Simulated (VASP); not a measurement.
# SnSe2 in VASP: further runs

The runs below take SnSe2 through single point, with HSE06.

Everything below comes from runs of VASP 6.6.1. Logs are shortened: lines on timing, memory, paths and dates and some standing lists are left out, and cuts for length are marked.

**1. The cell of the first run**

The cell holds a slab with vacuum, 3 atoms: a = 3.835 Å, b = 3.835 Å, c = 30.065 Å, α = 90.00°, β = 90.00°, γ = 120.00°.

**2. Single point, HSE06**

Contents of POSCAR:

```
SnSe2
1.0
    3.8351933202      0.0000000000      0.0000000000
   -1.9175966601      3.3213748437      0.0000000000
    0.0000000000      0.0000000000     30.0650267632
Sn Se
1 2
Direct
    0.0000000000      0.0000000000      0.2993511388
    0.3333333333      0.6666666667      0.3516920135
    0.6666666667      0.3333333333      0.2470102641
```

Contents of INCAR.step1:

```
SYSTEM = SnSe2
ALGO = Normal
DIPOL = 0.5 0.5 0.299
EDIFF = 1E-5
ENCUT = 400
GGA = PE
GGA_COMPAT = .False.
IDIPOL = 3
ISIF = 2
ISMEAR = 0
LASPH = .True.
LCHARG = .False.
LDIPOL = .True.
LREAL = .False.
LWAVE = .True.
NBANDS = 20
NELM = 120
NELMDL = -8
PREC = Accurate
SIGMA = 0.01
```

Contents of INCAR.step2:

```
SYSTEM = SnSe2
ALGO = Normal
DIPOL = 0.5 0.5 0.299
EDIFF = 1E-6
ENCUT = 400
GGA = PE
GGA_COMPAT = .False.
HFSCREEN = 0.2079
IDIPOL = 3
ISIF = 2
ISMEAR = 0
ISTART = 1
LASPH = .True.
LCHARG = .False.
LDIPOL = .True.
LHFCALC = .True.
LREAL = .False.
LWAVE = .False.
NBANDS = 20
NELM = 120
PREC = Accurate
PRECFOCK = Normal
SIGMA = 0.01
```

Contents of KPOINTS:

```
k-points
0
Gamma
  6 6 1
  0 0 0
```

Potentials or basis: VASP PAW PBE potentials, release 64 (Sn_d, Se).

The run is started by

```
$ cat potpaw_PBE.64/Sn_d/POTCAR potpaw_PBE.64/Se/POTCAR > POTCAR
$ cp INCAR.step1 INCAR
$ mpirun -np 1 vasp_std > vasp.out
$ cp INCAR.step2 INCAR
$ mpirun -np 1 vasp_std > vasp.out
```

OUTCAR:

```text
SYSTEM = SnSe2
   EDIFF = 1E-6
   ENCUT = 400
   GGA = PE
   HFSCREEN = 0.2079
   ISIF = 2
   ISMEAR = 0
   ISTART = 1
   LASPH = .True.
   LHFCALC = .True.
   LREAL = .False.
   NELM = 120
   PREC = Accurate
   PRECFOCK = Normal

 ion  position               nearest neighbor table
   1  0.000  0.000  0.299-   2 2.72   3 2.72   2 2.72   3 2.72   3 2.72   2 2.72
   2  0.333  0.667  0.352-   1 2.72   1 2.72   1 2.72
   3  0.667  0.333  0.247-   1 2.72   1 2.72   1 2.72

  LATTYP: Found a hexagonal cell.
 ALAT       =     3.8351933202
 C/A-ratio  =     7.8392467480

  Lattice vectors:

 A1 = (   3.8351933202,   0.0000000000,   0.0000000000)
 A2 = (  -1.9175966601,   3.3213748437,   0.0000000000)
 A3 = (   0.0000000000,   0.0000000000,  30.0650267632)

Analysis of symmetry for initial positions (statically):
=====================================================================
 Subroutine PRICEL returns:
 Original cell was already a primitive cell.

 Routine SETGRP: Setting up the symmetry group for a
 hexagonal supercell.

 Subroutine GETGRP returns: Found 12 space group operations
 (whereof  6 operations were pure point group operations)
 out of a pool of 24 trial point group operations.

The static configuration has the point symmetry C_3v.
 The point group associated with its full space group is D_3d.

Analysis of symmetry for dynamics (positions and initial velocities):
=====================================================================
 Subroutine PRICEL returns:
 Original cell was already a primitive cell.

 Routine SETGRP: Setting up the symmetry group for a
 hexagonal supercell.

 Subroutine GETGRP returns: Found 12 space group operations
 (whereof  6 operations were pure point group operations)
 out of a pool of 24 trial point group operations.

The dynamic configuration has the point symmetry C_3v.
 The point group associated with its full space group is D_3d.

 Subroutine INISYM returns: Found 12 space group operations
 (whereof  6 operations are pure point group operations),
 and found     1 'primitive' translations

----------------------------------------------------------------------------------------

                                     Primitive cell

  volume of cell :     382.9718

  direct lattice vectors                    reciprocal lattice vectors
     3.835193320  0.000000000  0.000000000     0.260743049  0.150540070  0.000000000
    -1.917596660  3.321374844  0.000000000     0.000000000  0.301080139  0.000000000
     0.000000000  0.000000000 30.065026763     0.000000000  0.000000000  0.033261238

  length of vectors
     3.835193320  3.835193320 30.065026763     0.301080139  0.301080139  0.033261238

  position of ions in fractional coordinates (direct lattice)
     0.000000000  0.000000000  0.299351139
     0.333333333  0.666666667  0.351692013
     0.666666667  0.333333333  0.247010264

  ion indices of the primitive-cell ions
   primitive index   ion index
                 1           1
                 2           2
                 3           3

----------------------------------------------------------------------------------------

 KPOINTS: k-points

Automatic generation of k-mesh.
 Grid dimensions read from file:
 generate k-points for:    6    6    1

 Generating k-lattice:

  Cartesian coordinates                     Fractional coordinates (reciprocal lattice)
     0.043457175  0.025090012  0.000000000     0.166666667 -0.000000000  0.000000000
     0.000000000  0.050180023  0.000000000     0.000000000  0.166666667  0.000000000
     0.000000000  0.000000000  0.033261238     0.000000000  0.000000000  1.000000000

  Length of vectors
     0.050180023  0.050180023  0.033261238

  Shift w.r.t. Gamma in fractional coordinates (k-lattice)
     0.000000000  0.000000000  0.000000000

 Subroutine IBZKPT returns following result:
 ===========================================

 Found      7 irreducible k-points:

 Following reciprocal coordinates:
            Coordinates               Weight
  0.000000  0.000000  0.000000      1.000000
  0.166667 -0.000000  0.000000      6.000000
  0.333333 -0.000000  0.000000      6.000000
  0.500000  0.000000  0.000000      3.000000
  0.166667  0.166667  0.000000      6.000000
  0.333333  0.166667  0.000000     12.000000
  0.333333  0.333333  0.000000      2.000000
   k-points           NKPTS =      7   k-points in BZ     NKDIM =     36   number of bands    NBANDS=     20
   number of dos      NEDOS =    301   number of ions     NIONS =      3
   total plane-waves  NPLWV = 153664
   dimension x,y,z NGX =    28 NGY =   28 NGZ =  196
   dimension x,y,z NGXF=    56 NGYF=   56 NGZF=  392
   ions per type =               1   2
   NGX,Y,Z   is equivalent  to a cutoff of  12.14, 12.14, 10.84 a.u.
   NGXF,Y,Z  is equivalent  to a cutoff of  24.27, 24.27, 21.68 a.u.
 SYSTEM =  SnSe2
   PREC   = accura    normal or accurate (medium, high low for compatibility)
   ISTART =      1    job   : 0-new  1-cont  2-samecut
   ICHARG =      0    charge: 1-file 2-atom 10-const
   ISPIN  =      1    spin polarized calculation?
   LNONCOLLINEAR =      F non collinear calculations
   LSORBIT =      F    spin-orbit coupling
   LASPH  =      T    aspherical Exc in radial PAW
   ENCUT  =  400.0 eV  29.40 Ry    5.42 a.u.   6.25  6.25 49.03*2*pi/ulx,y,z
   NELM   =    120;   NELMIN=  2; NELMDL=  0     # of ELM steps
   EDIFF  = 0.1E-05   stopping-criterion for ELM
   LREAL  =      F    real-space projection
   EDIFFG = 0.1E-04   stopping-criterion for IOM
   NSW    =      0    number of steps for IOM
   IBRION =     -1    ionic relax: 0-MD 1-quasi-New 2-CG
   NFREE  =      0    steps in history (QN), initial steepest desc. (CG)
   ISIF   =      2    stress and relaxation
   ISYM   =      3    0-nonsym 1-usesym 2-fastsym
   POTIM  = 0.5000    time-step for ionic-motion
   TEBEG  =    0.0;   TEEND  =   0.0 temperature during run
   PSTRESS=    0.0 pullay stress
   NELECT =      26.0000    total number of electrons
   NUPDOWN=      -1.0000    fix difference up-down
   EMIN   =  10.00;   EMAX   =-10.00  energy-range for DOS
   EFERMI =   0.00;   METHOD = LEGACY
   ISMEAR =     0;   SIGMA  =   0.01  broadening in eV -4-tet -1-fermi 0-gaus
   EFERMI_NEDOS =   21; number of points for ismear=-14 and -15
   IALGO  =     38    algorithm
   IMIX   =      1    mixing-type and parameters
     AMIX     =   0.40;   BMIX     =  1.00
     AMIX_MAG =   1.60;   BMIX_MAG =  1.00
  volume/ion in A,a.u.               =     127.66       861.47
  Fermi-wavevector in a.u.,A,eV,Ry     =   0.667847  1.262048  6.068467  0.446020
  Thomas-Fermi vector in A             =   1.742579
   LORBIT       =      0    0 simple, 1 ext, 2 COOP (PROOUT), +10 PAW based schemes
   GGA     = PE    functional components
   LHFCALC =     T    Hartree Fock is set to
   PRECFOCK=normal    Normal, Fast or Accurate (Low or Medium for compatibility)
   ENCUT4O =  -1.0   cutoff for four orbital integrals eV
   NKREDX  =     1    reduce k-point grid by
   NKREDY  =     1    reduce k-point grid by
   NKREDZ  =     1    reduce k-point grid by
   AEXX    =    0.2500 exact exchange contribution
   HFSCREEN=    0.2079 screening length (either q_TF or 0.3 A-1)
   HFSCREENC=   0.2079 screening length for correlation (either q_TF or 0.3 A-1)
   ENCUTFOCK=  -1.0 apply spherical cutoff to Coloumb kernel
   IVDW    =     0    specifies the selected vdW correction
   LEPSILON=     F    determine dielectric tensor
   LRPA    =     F    only Hartree local field effects (RPA)
 non-spin polarized calculation
 Gauss-broadening in eV      SIGMA  =   0.01
  energy-cutoff  :      400.00
  volume of cell :      382.97
 maximum number of plane-waves:      7004
 NGX is ok and might be reduce to    28
  NGX = 20; NGY = 20; NGZ =150

 number of electron      25.9999998 magnetization

 dipolmoment           0.000000      0.000000     -0.000002 electrons x Angstroem

 Free energy of the ion-electron system (eV)
  ---------------------------------------------------
  ext. energy  EPLUGINS =         0.00000000
  ---------------------------------------------------
  free energy    TOTEN  =       -14.55767886 eV

  energy without entropy =      -14.55767886  energy(sigma->0) =      -14.55767886

 E-fermi :  -4.4509     XC(G=0):  -1.8693

 val. band max:       -4.5550453342   @ k =   0.1667  -0.0000   0.0000
 cond. band min:      -3.0494964898   @ k =   0.5000   0.0000   0.0000
 fundamental gap:      1.5055488444
 Fermi energy:        -4.4508911726

 k-point     1 :       0.0000    0.0000    0.0000
  band No.  band energies     occupation
      1     -27.7451      2.00000
      2     -27.7451      2.00000
      3     -27.6920      2.00000
      4     -27.6831      2.00000
      5     -27.6831      2.00000
      6     -19.3713      2.00000
[... 12 lines left out ...]
     19       1.8495      0.00000
     20       2.1815      0.00000

 k-point     2 :       0.1667   -0.0000    0.0000
  band No.  band energies     occupation
      1     -27.7580      2.00000
      2     -27.7379      2.00000
      3     -27.6895      2.00000
      4     -27.6832      2.00000
      5     -27.6802      2.00000
      6     -19.0835      2.00000
[... 12 lines left out ...]
     19       2.3955      0.00000
     20       2.6339      0.00000

 k-point     3 :       0.3333   -0.0000    0.0000
  band No.  band energies     occupation
      1     -27.7862      2.00000
      2     -27.7292      2.00000
      3     -27.6986      2.00000
      4     -27.6689      2.00000
      5     -27.6673      2.00000
      6     -18.3258      2.00000
[... 12 lines left out ...]
     19       3.1795      0.00000
     20       3.5779      0.00000

 k-point     4 :       0.5000    0.0000    0.0000
  band No.  band energies     occupation
      1     -27.8008      2.00000
      2     -27.7273      2.00000
      3     -27.7029      2.00000
      4     -27.6606      2.00000
      5     -27.6589      2.00000
      6     -17.6918      2.00000
[... 12 lines left out ...]
     19       4.8651      0.00000
     20       4.8852      0.00000

 k-point     5 :       0.1667    0.1667    0.0000
  band No.  band energies     occupation
      1     -27.7732      2.00000
      2     -27.7363      2.00000
      3     -27.6915      2.00000
      4     -27.6818      2.00000
      5     -27.6672      2.00000
      6     -18.5542      2.00000
[... 12 lines left out ...]
     19       3.1319      0.00000
     20       3.3805      0.00000

 k-point     6 :       0.3333    0.1667    0.0000
  band No.  band energies     occupation
      1     -27.7871      2.00000
      2     -27.7391      2.00000
      3     -27.6948      2.00000
      4     -27.6707      2.00000
      5     -27.6593      2.00000
      6     -17.7636      2.00000
[... 12 lines left out ...]
     19       4.1949      0.00000
     20       4.6122      0.00000

 k-point     7 :       0.3333    0.3333    0.0000
  band No.  band energies     occupation
      1     -27.7653      2.00000
      2     -27.7653      2.00000
      3     -27.6796      2.00000
      4     -27.6796      2.00000
      5     -27.6620      2.00000
      6     -17.2713      2.00000
[... 12 lines left out ...]
     19       5.0892      0.00000
     20       5.0903      0.00000

------------------------ aborting loop because EDIFF is reached ----------------------------------------

 vacuum level on the upper side and lower side of the slab       (xc-potential included)        -0.001        -0.002

  FORCE on cell =-STRESS in cart. coord.  units (eV):
  Direction    XX          YY          ZZ          XY          YZ          ZX
  --------------------------------------------------------------------------------------
  -------------------------------------------------------------------------------------
  Total       -0.4541319     -0.4541319     -0.6123744      0.0000000      0.0000000      0.0000000
  in kB       -1.8998787     -1.8998787     -2.5618922      0.0000000      0.0000000      0.0000000
  external PRESSURE =      -2.1205498 kB  Pullay stress =       0.0000000 kB

 VOLUME and BASIS-vectors are now :
 -----------------------------------------------------------------------------
  energy-cutoff  :      400.00
  volume of cell :      382.97
      direct lattice vectors                 reciprocal lattice vectors
     3.835193320  0.000000000  0.000000000     0.260743049  0.150540070  0.000000000
    -1.917596660  3.321374844  0.000000000     0.000000000  0.301080139  0.000000000
     0.000000000  0.000000000 30.065026763     0.000000000  0.000000000  0.033261238

 POSITION                                       TOTAL-FORCE (eV/Angst)
 -----------------------------------------------------------------------------------
      0.00000      0.00000      9.00000         0.000000      0.000000      0.000000
     -0.00000      2.21425     10.57363        -0.000000      0.000000     -0.177221
      1.91760      1.10712      7.42637         0.000000     -0.000000      0.177221
 -----------------------------------------------------------------------------------
    total drift:                               -0.000000     -0.000003      0.000074

  FREE ENERGIE OF THE ION-ELECTRON SYSTEM (eV)
  ---------------------------------------------------
  free  energy   TOTEN  =       -14.5576788567 eV

  energy  without entropy=      -14.5576788567  energy(sigma->0) =      -14.55767886

 vacuum level on the upper side and lower side of the slab         2.033         2.032
```

Wall time 14 min (1 thread of Intel Xeon Platinum 8559C (Emerald Rapids), shared host); peak memory 0.53 GiB.

What came out:

```
Free energy            : -14.5577 eV
Largest force          : 0.177 eV/Å
Band gap on the k mesh : 1.51 eV, indirect (least direct gap 1.85 eV)
```

Forces on the atoms (eV/Å):
```
Sn   0.000  0.000  0.000
Se   0.000  0.000 -0.177
Se   0.000  0.000  0.177
```

Levels at points of the mesh, in eV from the valence-band top:
```
           k point  band 11  band 12  band 13  band 14  band 15  band 16
(0.00, 0.00, 0.00)    -0.55    -0.09    -0.09     2.38     3.91     5.55
(0.50, 0.00, 0.00)    -2.46    -0.76    -0.35     1.51     5.00     6.45
```

Caveat: the PAW data sets were made with another functional, which shifts forces and pressure a little; spin-orbit coupling is left out, which moves the levels of the heavy elements.

**3. Single point, HSE06 (strain -3.0%)**

Contents of POSCAR:

```
SnSe2
1.0
    3.7201375206      0.0000000000      0.0000000000
   -1.8600687603      3.2217335984      0.0000000000
    0.0000000000      0.0000000000     30.0650267632
Sn Se
1 2
Direct
    0.0000000000      0.0000000000      0.2993511388
    0.3333333333      0.6666666667      0.3528865582
    0.6666666667      0.3333333333      0.2458157194
```

Contents of INCAR.step1:

```
ALGO = Normal
DIPOL = 0.5 0.5 0.299
EDIFF = 1E-5
ENCUT = 400
GGA = PE
GGA_COMPAT = False
IDIPOL = 3
ISIF = 2
ISMEAR = 0
LASPH = True
LDIPOL = True
LREAL = False
LWAVE = True
NBANDS = 20
NELM = 120
NELMDL = -8
PREC = Accurate
SIGMA = 0.01
```

Contents of INCAR.step2:

```
ALGO = Normal
DIPOL = 0.5 0.5 0.299
EDIFF = 1E-6
ENCUT = 400
GGA = PE
GGA_COMPAT = False
HFSCREEN = 0.2079
IDIPOL = 3
ISIF = 2
ISMEAR = 0
ISTART = 1
LASPH = True
LCHARG = True
LDIPOL = True
LELF = True
LHFCALC = True
LREAL = False
LVACPOTAV = True
LVHAR = True
LWAVE = False
NBANDS = 20
NELM = 120
PREC = Accurate
PRECFOCK = Normal
SIGMA = 0.01
```

Contents of KPOINTS:

```
k-points
0
Gamma
  6 6 1
```

Potentials or basis: VASP PAW PBE potentials, release 64 (Sn_d, Se).

The run is started by

```
$ cat potpaw_PBE.64/Sn_d/POTCAR potpaw_PBE.64/Se/POTCAR > POTCAR
$ cp INCAR.step1 INCAR
$ mpirun -np 1 vasp_std > vasp.out
$ cp INCAR.step2 INCAR
$ mpirun -np 1 vasp_std > vasp.out
```

OUTCAR:

```text
EDIFF = 1E-6
   ENCUT = 400
   GGA = PE
   HFSCREEN = 0.2079
   ISIF = 2
   ISMEAR = 0
   ISTART = 1
   LASPH = True
   LHFCALC = True
   LREAL = False
   NELM = 120
   PREC = Accurate
   PRECFOCK = Normal

 ion  position               nearest neighbor table
   1  0.000  0.000  0.299-   2 2.68   3 2.68   2 2.68   3 2.68   3 2.68   2 2.68
   2  0.333  0.667  0.353-   1 2.68   1 2.68   1 2.68
   3  0.667  0.333  0.246-   1 2.68   1 2.68   1 2.68

  LATTYP: Found a hexagonal cell.
 ALAT       =     3.7201375206
 C/A-ratio  =     8.0816976783

[... 349 lines left out ...]
  Direction    XX          YY          ZZ          XY          YZ          ZX
  --------------------------------------------------------------------------------------
  -------------------------------------------------------------------------------------
  Total        1.7374340      1.7374340     -0.5753652     -0.0000000     -0.0000000      0.0000000
  in kB        7.7251813      7.7251813     -2.5582556     -0.0000000     -0.0000000      0.0000000
  external PRESSURE =       4.2973690 kB  Pullay stress =       0.0000000 kB

 VOLUME and BASIS-vectors are now :
 -----------------------------------------------------------------------------
  energy-cutoff  :      400.00
  volume of cell :      360.34
      direct lattice vectors                 reciprocal lattice vectors
     3.720137521  0.000000000  0.000000000     0.268807267  0.155195948  0.000000000
    -1.860068760  3.221733598  0.000000000     0.000000000  0.310391896  0.000000000
     0.000000000  0.000000000 30.065026763     0.000000000  0.000000000  0.033261238

 POSITION                                       TOTAL-FORCE (eV/Angst)
 -----------------------------------------------------------------------------------
      0.00000      0.00000      9.00000        -0.000000      0.000000      0.000000
     -0.00000      2.14782     10.60954         0.000000     -0.000000     -0.161644
      1.86007      1.07391      7.39046        -0.000000      0.000000      0.161644
 -----------------------------------------------------------------------------------
    total drift:                                0.000000      0.000001     -0.000035

  FREE ENERGIE OF THE ION-ELECTRON SYSTEM (eV)
  ---------------------------------------------------
  free  energy   TOTEN  =       -14.5057556873 eV

  energy  without entropy=      -14.5057556873  energy(sigma->0) =      -14.50575569

 vacuum level on the upper side and lower side of the slab         2.135         2.135
```

OSZICAR.step1:

```text
N       E                     dE             d eps       ncg     rms          rms(c)
DAV:   1     0.171515802765E+03    0.17152E+03   -0.92430E+03   336   0.792E+02
DAV:   2     0.796260948753E+01   -0.16355E+03   -0.15989E+03   348   0.204E+02
DAV:   3    -0.115408002323E+02   -0.19503E+02   -0.19440E+02   376   0.822E+01
[... 12 lines left out ...]
DAV:  16    -0.117372976673E+02   -0.11585E-03   -0.42142E-05   272   0.198E-02    0.520E-03
DAV:  17    -0.117373597591E+02   -0.62092E-04   -0.99481E-06   288   0.999E-03    0.566E-03
DAV:  18    -0.117373972483E+02   -0.37489E-04   -0.14437E-06   268   0.710E-03    0.216E-03
DAV:  19    -0.117374271516E+02   -0.29903E-04   -0.64617E-07   292   0.383E-03    0.126E-03
DAV:  20    -0.117374333616E+02   -0.62100E-05   -0.15068E-07   276   0.172E-03
   1 F= -.11737433E+02 E0= -.11737433E+02  d E =-.336888E-35
```

It took 14 min on 1 thread of Intel Xeon Platinum 8488C (Sapphire Rapids), shared host; peak memory 0.48 GiB.

Results:

| Quantity | Value |
| --- | --- |
| Free energy | -14.5058 eV |
| Largest force | 0.162 eV/Å |
| Band gap on the k mesh | 1.40 eV, indirect (least direct gap 1.85 eV) |
| Ionisation potential of the upper face | 6.30 eV |

Forces on the atoms (eV/Å):
```
Sn   0.000  0.000  0.000
Se   0.000  0.000 -0.162
Se   0.000  0.000  0.162
```

Caveat: the cell differs from its parent crystal (strain -3.0%); the PAW data sets were made with another functional, which shifts forces and pressure a little; spin-orbit coupling is left out, which moves the levels of the heavy elements.
